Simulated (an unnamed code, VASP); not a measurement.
**Cs: VASP beside the unnamed code**

```
Cs
1.0
    -3.12847    3.12847    3.12847
     3.12847   -3.12847    3.12847
     3.12847    3.12847   -3.12847
Cs
1
Direct
  0.00000 0.00000 0.00000
```

Alike in both runs: task electric field gradients; functional PBEsol; k mesh 9 × 9 × 9; occupations fermi-dirac, width 0.03 eV; no spin polarisation.

|  | VASP | unnamed code |
| --- | --- | --- |
| version | VASP 6.6.1 | unnamed code |
| potentials or method | VASP PAW PBE potentials, release 64 (Cs_sv) | PAW with the unnamed code's default frozen-core files, scalar-relativistic |
| plane-wave cutoff (eV) | 520 | 420 |
| valence electrons in the cell | 9 | 9 |

```tsv
	VASP	unnamed code	unnamed code less VASP
pressure (GPa)	-0.2	-0.2	+0.01
```

VASP's potentials were made for PBE, not for PBEsol. The functional is the same, so the differences come from potentials, cutoffs and numerics.

Neither program's run includes spin-orbit coupling.

Time and hardware:

- unnamed code: 4.4 s of wall time on 1 thread of an Arm Neoverse V2, started by `dft run input.yaml --threads 1 --pin off --max-ram 2048MiB --backend cpu --events-out ev --progress --plain --runs-dir out`.

Each run was timed once on a shared host, so it is rough. A time includes anything else that the run computed. The unnamed code was a development build.
